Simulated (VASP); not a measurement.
# Cd (Fd-3m) in VASP: notebook, part 2 of 2

VASP 6.6.1. Earlier steps stand in the parts before.

### Step 4. Electric field gradients, PBE (volume scaled by 0.975)

INCAR

```
SYSTEM = Cd
PREC = Accurate ; ENCUT = 520
EDIFF = 1E-8 ; ISMEAR = -1
SIGMA = 0.08 ; LREAL = .FALSE.
LASPH = .TRUE. ; NELM = 60
ALGO = Normal ; ISIF = 2
LWAVE = .FALSE. ; LCHARG = .FALSE.
GGA = PE ; LEFG = .TRUE.
NBANDS = 19
```

KPOINTS

```
Automatic mesh
0
G
  9 9 9
  0 0 0
```

POSCAR

```
Cd
1.0
    0.0000000000      3.3119314265      3.3119314265
    3.3119314265      0.0000000000      3.3119314265
    3.3119314265      3.3119314265      0.0000000000
Cd
2
Direct
    0.0000000000      0.0000000000      0.0000000000
    0.2500000000      0.2500000000      0.2500000000
```

Potentials or basis: VASP PAW PBE potentials, release 64 (Cd).

Run with:

```sh
cat potpaw_PBE.64/Cd/POTCAR > POTCAR
mpirun -np 1 vasp_std > vasp.out
```

OUTCAR:

```text
SYSTEM = Cd
   PREC = Accurate
   ENCUT = 520
   EDIFF = 1E-8
   ISMEAR = -1
   LREAL = .FALSE.
   LASPH = .TRUE.
   NELM = 60
   ISIF = 2
   GGA = PE

 ion  position               nearest neighbor table
   1  0.000  0.000  0.000-   2 2.87   2 2.87   2 2.87   2 2.87
   2  0.250  0.250  0.250-   1 2.87   1 2.87   1 2.87   1 2.87

  LATTYP: Found a face centered cubic cell.
 ALAT       =     6.6238628530

  Lattice vectors:

 A1 = (   0.0000000000,   3.3119314265,   3.3119314265)
 A2 = (   3.3119314265,   0.0000000000,   3.3119314265)
 A3 = (   3.3119314265,   3.3119314265,   0.0000000000)

Analysis of symmetry for initial positions (statically):
=====================================================================
 Subroutine PRICEL returns:
 Original cell was already a primitive cell.

 Routine SETGRP: Setting up the symmetry group for a
 face centered cubic supercell.

 Subroutine GETGRP returns: Found 48 space group operations
 (whereof 24 operations were pure point group operations)
 out of a pool of 48 trial point group operations.

The static configuration has the point symmetry T_d .
 The point group associated with its full space group is O_h .

Analysis of symmetry for dynamics (positions and initial velocities):
=====================================================================
 Subroutine PRICEL returns:
 Original cell was already a primitive cell.

 Routine SETGRP: Setting up the symmetry group for a
 face centered cubic supercell.

 Subroutine GETGRP returns: Found 48 space group operations
 (whereof 24 operations were pure point group operations)
 out of a pool of 48 trial point group operations.

The dynamic configuration has the point symmetry T_d .
 The point group associated with its full space group is O_h .

 Subroutine INISYM returns: Found 48 space group operations
 (whereof 24 operations are pure point group operations),
 and found     1 'primitive' translations

----------------------------------------------------------------------------------------

                                     Primitive cell

  volume of cell :      72.6564

  direct lattice vectors                    reciprocal lattice vectors
     0.000000000  3.311931427  3.311931427    -0.150969309  0.150969309  0.150969309
     3.311931427  0.000000000  3.311931427     0.150969309 -0.150969309  0.150969309
     3.311931427  3.311931427  0.000000000     0.150969309  0.150969309 -0.150969309

  length of vectors
     4.683778341  4.683778341  4.683778341     0.261486514  0.261486514  0.261486514

  position of ions in fractional coordinates (direct lattice)
     0.000000000  0.000000000  0.000000000
     0.250000000  0.250000000  0.250000000

  ion indices of the primitive-cell ions
   primitive index   ion index
                 1           1
                 2           2

----------------------------------------------------------------------------------------

 KPOINTS: Automatic mesh

Automatic generation of k-mesh.
 Grid dimensions read from file:
 generate k-points for:    9    9    9

 Generating k-lattice:
[... 63 lines left out ...]
   LREAL  =      F    real-space projection
   EDIFFG = 0.1E-06   stopping-criterion for IOM
   NSW    =      0    number of steps for IOM
   IBRION =     -1    ionic relax: 0-MD 1-quasi-New 2-CG
   NFREE  =      0    steps in history (QN), initial steepest desc. (CG)
   ISIF   =      2    stress and relaxation
   ISYM   =      2    0-nonsym 1-usesym 2-fastsym
   POTIM  = 0.5000    time-step for ionic-motion
   TEBEG  =    0.0;   TEEND  =   0.0 temperature during run
   PSTRESS=    0.0 pullay stress
   NELECT =      24.0000    total number of electrons
   NUPDOWN=      -1.0000    fix difference up-down
   EMIN   =  10.00;   EMAX   =-10.00  energy-range for DOS
   EFERMI =   0.00;   METHOD = LEGACY
   ISMEAR =    -1;   SIGMA  =   0.08  broadening in eV -4-tet -1-fermi 0-gaus
   EFERMI_NEDOS =   21; number of points for ismear=-14 and -15
   IALGO  =     38    algorithm
   IMIX   =      4    mixing-type and parameters
     AMIX     =   0.40;   BMIX     =  1.00
     AMIX_MAG =   1.60;   BMIX_MAG =  1.00
  volume/ion in A,a.u.               =      36.33       245.15
  Fermi-wavevector in a.u.,A,eV,Ry     =   1.131672  2.138550 17.424730  1.280682
  Thomas-Fermi vector in A             =   2.268372
   LORBIT       =      0    0 simple, 1 ext, 2 COOP (PROOUT), +10 PAW based schemes
   GGA     = PE    functional components
   LHFCALC =     F    Hartree Fock is set to
   AEXX    =    0.0000 exact exchange contribution
   IVDW    =     0    specifies the selected vdW correction
   LEPSILON=     F    determine dielectric tensor
   LRPA    =     F    only Hartree local field effects (RPA)
 non-spin polarized calculation
  energy-cutoff  :      520.00
  volume of cell :       72.66
 maximum number of plane-waves:      1980
   NGX = 17   NGY = 17   NGZ = 17

 number of electron      24.0000012 magnetization

 Free energy of the ion-electron system (eV)
  ---------------------------------------------------
  ext. energy  EPLUGINS =         0.00000000
  ---------------------------------------------------
  free energy    TOTEN  =        -0.84762478 eV

  energy without entropy =       -0.82206098  energy(sigma->0) =       -0.83484288

 E-fermi :   0.1827     XC(G=0):  -8.2390

 val. band max:        0.1745454100   @ k =  -0.2222   0.3333   0.1111
 cond. band min:       0.2160620290   @ k =   0.3333   0.2222   0.0000
 fundamental gap:      0.0415166189
 Fermi energy:         0.1826701530

 k-point     1 :       0.0000    0.0000    0.0000
  band No.  band energies     occupation
      1      -8.9793      2.00000
      2      -8.9793      2.00000
      3      -8.9793      2.00000
      4      -8.9253      2.00000
      5      -8.9253      2.00000
      6      -8.2584      2.00000
[... 505 lines left out ...]
      6      -8.4345      2.00000
[... 11 lines left out ...]
     18      11.5435      0.00000
     19      12.4891      0.00000

 [... further k-points ...]
[... 5 lines left out ...]
  --------------------------------------------------------------------------------------
  -------------------------------------------------------------------------------------
  Total        0.2345630      0.2345630      0.2345630     -0.0000000     -0.0000000     -0.0000000
  in kB        5.1724470      5.1724470      5.1724470     -0.0000000     -0.0000000     -0.0000000
  external PRESSURE =       5.1724470 kB  Pullay stress =       0.0000000 kB

 VOLUME and BASIS-vectors are now :
 -----------------------------------------------------------------------------
  energy-cutoff  :      520.00
  volume of cell :       72.66
      direct lattice vectors                 reciprocal lattice vectors
     0.000000000  3.311931427  3.311931427    -0.150969309  0.150969309  0.150969309
     3.311931427  0.000000000  3.311931427     0.150969309 -0.150969309  0.150969309
     3.311931427  3.311931427  0.000000000     0.150969309  0.150969309 -0.150969309

 POSITION                                       TOTAL-FORCE (eV/Angst)
 -----------------------------------------------------------------------------------
      0.00000      0.00000      0.00000        -0.000000     -0.000000     -0.000000
      1.65597      1.65597      1.65597         0.000000      0.000000      0.000000
 -----------------------------------------------------------------------------------
    total drift:                                0.000000      0.000000      0.000000

  FREE ENERGIE OF THE ION-ELECTRON SYSTEM (eV)
  ---------------------------------------------------
  free  energy   TOTEN  =        -0.8476247782 eV

  energy  without entropy=       -0.8220609756  energy(sigma->0) =       -0.83484288

 Electric field gradients (V/A^2)
---------------------------------------------------------------------
 ion       V_xx      V_yy      V_zz      V_xy      V_xz      V_yz
---------------------------------------------------------------------
   1      -0.000    -0.000    -0.000     0.002     0.002     0.002
   2      -0.000    -0.000    -0.000     0.002     0.002     0.002
---------------------------------------------------------------------

 Electric field gradients after diagonalization (V/A^2)
 (convention: |V_zz| > |V_xx| > |V_yy|)
----------------------------------------------------------------------
 ion       V_xx      V_yy      V_zz     asymmetry (V_yy - V_xx)/ V_zz
----------------------------------------------------------------------
   1      -0.002    -0.002     0.003       0.000
   2      -0.002    -0.002     0.003       0.000
----------------------------------------------------------------------

           NMR quadrupolar parameters

 Cq : quadrupolar parameter    Cq=e*Q*V_zz/h
 eta: asymmetry parameters     (V_yy - V_xx)/ V_zz
 Q  : nuclear electric quadrupole moment in mb (millibarn)
----------------------------------------------------------------------
 ion       Cq(MHz)       eta       Q (mb)
----------------------------------------------------------------------
   1       0.000       0.000       1.000
   2       0.000       0.000       1.000
----------------------------------------------------------------------
```

Run time: 38 s. Hardware: 1 thread of Intel Xeon Platinum 8488C (Sapphire Rapids), shared host; peak memory 0.21 GiB.

What came out:

```yaml
Free_energy: -0.8476 eV
Pressure: 0.5 GPa
Band_gap_on_the_k_mesh: zero (band 12 reaches 4.55 eV, above the bottom of band 13 at -0.23 eV)
```

Caveat: the cell differs from its parent crystal (volume scaled by 0.975); without QUAD_EFG the Cq values of the log hold for a quadrupole moment of 1 mb, not for the nuclei.

### Step 5. Electric field gradients, PBE

This run uses another cell than the first one, of 37.26 Å³/atom, 1.053 times its volume.

INCAR

```
SYSTEM = Cd
  PREC = Accurate
  ENCUT = 520
  EDIFF = 1E-8
  ISMEAR = -1
  SIGMA = 0.08
  LREAL = .FALSE.
  LASPH = .TRUE.
  NELM = 80
  ALGO = Normal
  ISIF = 2
  LWAVE = .FALSE.
  LCHARG = .FALSE.
  GGA = PE
  LEFG = .TRUE.
  NBANDS = 19
```

KPOINTS is that of step 4.

POSCAR

```
Cd
1.0
    0.0000000000      3.3399999803      3.3399999803
    3.3399999803      0.0000000000      3.3399999803
    3.3399999803      3.3399999803      0.0000000000
Cd
2
Direct
    0.0000000000      0.0000000000      0.0000000000
    0.2500000000      0.2500000000      0.2500000000
```

Potentials or basis: VASP PAW PBE potentials, release 64 (Cd).

Run with:

```sh
cat potpaw_PBE.64/Cd/POTCAR > POTCAR
mpirun -np 1 vasp_std > vasp.out
```

OUTCAR:

```text
SYSTEM = Cd
   PREC = Accurate
   ENCUT = 520
   EDIFF = 1E-8
   ISMEAR = -1
   LREAL = .FALSE.
   LASPH = .TRUE.
   NELM = 80
   ISIF = 2
   GGA = PE

 ion  position               nearest neighbor table
   1  0.000  0.000  0.000-   2 2.89   2 2.89   2 2.89   2 2.89
   2  0.250  0.250  0.250-   1 2.89   1 2.89   1 2.89   1 2.89

  LATTYP: Found a face centered cubic cell.
 ALAT       =     6.6799999606

  Lattice vectors:

 A1 = (   0.0000000000,   3.3399999803,   3.3399999803)
 A2 = (   3.3399999803,   0.0000000000,   3.3399999803)
[... 741 lines left out ...]
  ---------------------------------------------------
  free  energy   TOTEN  =        -0.8513148697 eV

  energy  without entropy=       -0.8238946885  energy(sigma->0) =       -0.83760478

 Electric field gradients (V/A^2)
---------------------------------------------------------------------
 ion       V_xx      V_yy      V_zz      V_xy      V_xz      V_yz
---------------------------------------------------------------------
   1      -0.000     0.000    -0.000     0.001     0.001     0.001
   2       0.000     0.000    -0.000     0.001     0.001     0.001
---------------------------------------------------------------------

 Electric field gradients after diagonalization (V/A^2)
 (convention: |V_zz| > |V_xx| > |V_yy|)
----------------------------------------------------------------------
 ion       V_xx      V_yy      V_zz     asymmetry (V_yy - V_xx)/ V_zz
----------------------------------------------------------------------
   1      -0.001    -0.001     0.002       0.000
   2      -0.001    -0.001     0.002       0.000
----------------------------------------------------------------------

           NMR quadrupolar parameters

 Cq : quadrupolar parameter    Cq=e*Q*V_zz/h
 eta: asymmetry parameters     (V_yy - V_xx)/ V_zz
 Q  : nuclear electric quadrupole moment in mb (millibarn)
----------------------------------------------------------------------
 ion       Cq(MHz)       eta       Q (mb)
----------------------------------------------------------------------
   1       0.000       0.000       1.000
   2       0.000       0.000       1.000
----------------------------------------------------------------------
```

stdout:

```text
POSCAR found type information on POSCAR Cd
 POSCAR found :  1 types and       2 ions
 scaLAPACK will be used
 LDA part: xc-table for (Slater+PW92), standard interpolation
 POSCAR, INCAR and KPOINTS ok, starting setup
 FFT: planning ... GRIDC
 FFT: planning ... GRID_SOFT
 FFT: planning ... GRID
 WAVECAR not read
 entering main loop
ion   1

ion   2
```

Run time: 37 s. Hardware: 1 thread of Intel Xeon Platinum 8488C (Sapphire Rapids), shared host; peak memory 0.21 GiB.

What came out:

```
Free energy            : -0.8513 eV
Pressure               : 0.1 GPa
Band gap on the k mesh : zero (band 12 reaches 4.36 eV, above the bottom of band 13 at -0.29 eV)
```

Levels at points of the mesh, in eV from the Fermi level:
```csv
k point,band 10,band 11,band 12,band 13,band 14,band 15
"(0.00, 0.00, 0.00)",-8.29,-6.30,4.26,4.26,4.26,4.80
```

Caveat: without QUAD_EFG the Cq values of the log hold for a quadrupole moment of 1 mb, not for the nuclei.

### Step 6. Electric field gradients, PBE (volume scaled by 1.025)

INCAR

```
SYSTEM = Cd
ALGO = Normal
EDIFF = 1E-8
ENCUT = 520
GGA = PE
ISIF = 2
ISMEAR = -1
LASPH = .True.
LCHARG = .False.
LEFG = .True.
LREAL = .False.
LWAVE = .False.
NBANDS = 19
NELM = 80
PREC = Accurate
SIGMA = 0.08
```

KPOINTS

```
k-points
0
Gamma
  9 9 9
  0 0 0
```

POSCAR

```
Cd
1.0
    0.0000000000      3.3676045377      3.3676045377
    3.3676045377      0.0000000000      3.3676045377
    3.3676045377      3.3676045377      0.0000000000
Cd
2
Direct
    0.0000000000      0.0000000000      0.0000000000
    0.2500000000      0.2500000000      0.2500000000
```

Potentials or basis: VASP PAW PBE potentials, release 64 (Cd).

Run with:

```sh
cat potpaw_PBE.64/Cd/POTCAR > POTCAR
mpirun -np 1 vasp_std > vasp.out
```

OUTCAR:

```text
SYSTEM = Cd
   EDIFF = 1E-8
   ENCUT = 520
   GGA = PE
   ISIF = 2
   ISMEAR = -1
   LASPH = .True.
   LREAL = .False.
   NELM = 80
   PREC = Accurate

 ion  position               nearest neighbor table
   1  0.000  0.000  0.000-   2 2.92   2 2.92   2 2.92   2 2.92
   2  0.250  0.250  0.250-   1 2.92   1 2.92   1 2.92   1 2.92

  LATTYP: Found a face centered cubic cell.
 ALAT       =     6.7352090754

  Lattice vectors:

 A1 = (   0.0000000000,   3.3676045377,   3.3676045377)
 A2 = (   3.3676045377,   0.0000000000,   3.3676045377)
[... 741 lines left out ...]
  ---------------------------------------------------
  free  energy   TOTEN  =        -0.8508667838 eV

  energy  without entropy=       -0.8222382808  energy(sigma->0) =       -0.83655253

 Electric field gradients (V/A^2)
---------------------------------------------------------------------
 ion       V_xx      V_yy      V_zz      V_xy      V_xz      V_yz
---------------------------------------------------------------------
   1      -0.000     0.000    -0.000     0.000     0.000     0.000
   2      -0.000     0.000    -0.000     0.000     0.000     0.000
---------------------------------------------------------------------

 Electric field gradients after diagonalization (V/A^2)
 (convention: |V_zz| > |V_xx| > |V_yy|)
----------------------------------------------------------------------
 ion       V_xx      V_yy      V_zz     asymmetry (V_yy - V_xx)/ V_zz
----------------------------------------------------------------------
   1      -0.000    -0.000     0.000       0.000
   2      -0.000    -0.000     0.000       0.000
----------------------------------------------------------------------

           NMR quadrupolar parameters

 Cq : quadrupolar parameter    Cq=e*Q*V_zz/h
 eta: asymmetry parameters     (V_yy - V_xx)/ V_zz
 Q  : nuclear electric quadrupole moment in mb (millibarn)
----------------------------------------------------------------------
 ion       Cq(MHz)       eta       Q (mb)
----------------------------------------------------------------------
   1       0.000       0.000       1.000
   2       0.000       0.000       1.000
----------------------------------------------------------------------
```

OSZICAR:

```text
N       E                     dE             d eps       ncg     rms          rms(c)
DAV:   1     0.164224561704E+03    0.16422E+03   -0.12211E+04  1330   0.115E+03
DAV:   2     0.353706164741E+01   -0.16069E+03   -0.15551E+03  1360   0.305E+02
DAV:   3    -0.885385091000E+00   -0.44224E+01   -0.44136E+01  1512   0.573E+01
DAV:   4    -0.896310925405E+00   -0.10926E-01   -0.10925E-01  1435   0.294E+00
DAV:   5    -0.896378215627E+00   -0.67290E-04   -0.67290E-04  1467   0.195E-01    0.198E+00
DAV:   6    -0.852366776151E+00    0.44011E-01   -0.12630E-01  1466   0.349E+00    0.178E+00
DAV:   7    -0.850334180077E+00    0.20326E-02   -0.11429E-02  1420   0.780E-01    0.985E-01
DAV:   8    -0.850729861473E+00   -0.39568E-03   -0.21032E-03  1399   0.439E-01    0.400E-02
DAV:   9    -0.850841602416E+00   -0.11174E-03   -0.92044E-05  1460   0.577E-02    0.266E-02
DAV:  10    -0.850865832370E+00   -0.24230E-04   -0.31812E-05  1416   0.393E-02    0.276E-03
DAV:  11    -0.850866554114E+00   -0.72174E-06   -0.22348E-06  1461   0.924E-03    0.341E-03
DAV:  12    -0.850866702414E+00   -0.14830E-06   -0.14193E-07  1433   0.346E-03    0.244E-04
DAV:  13    -0.850866761405E+00   -0.58991E-07   -0.39697E-09  1188   0.436E-04    0.163E-04
DAV:  14    -0.850866788824E+00   -0.27419E-07   -0.36948E-10   752   0.116E-04    0.161E-05
DAV:  15    -0.850866783750E+00    0.50741E-08   -0.15137E-11   728   0.261E-05
   1 F= -.85086678E+00 E0= -.83655253E+00  d E =-.286285E-01
```

Wall time 38 s (1 thread of Intel Xeon Platinum 8488C (Sapphire Rapids), shared host); peak memory 0.21 GiB.

Results:

- Free energy: -0.8509 eV
- Pressure: -0.2 GPa
- Band gap on the k mesh: zero (band 12 reaches 4.18 eV, above the bottom of band 13 at -0.33 eV)

Levels at points of the mesh, in eV from the Fermi level:
| k point | band 8 | band 9 | band 10 | band 11 | band 12 | band 13 | band 14 | band 15 | band 16 | band 17 |
| --- | --- | --- | --- | --- | --- | --- | --- | --- | --- | --- |
| (0.00, 0.00, 0.00) | -8.44 | -8.30 | -8.30 | -6.21 | 4.15 | 4.15 | 4.15 | 4.58 | 5.37 | 5.37 |

Caveat: the cell differs from its parent crystal (volume scaled by 1.025); without QUAD_EFG the Cq values of the log hold for a quadrupole moment of 1 mb, not for the nuclei.

### Step 7. The runs side by side

| cell | gap on the mesh (eV) | pressure (GPa) |
| --- | --- | --- |
| a = 4.643 Å, angles 60.0°, 2 atoms | none | 1.0 |
| a = 4.684 Å, angles 60.0°, 2 atoms | none | 0.5 |
| a = 4.723 Å, angles 60.0°, 2 atoms | none | 0.1 |
| a = 4.763 Å, angles 60.0°, 2 atoms | none | -0.2 |

Alike in all rows: task electric field gradients; level PBE; potentials or basis VASP PAW PBE potentials, release 64 (Cd); no spin polarisation; k mesh 9 × 9 × 9; cutoff (eV) 520; smearing fermi-dirac 0.08 eV.

Absolute energies hang on the potentials; compare differences alone.
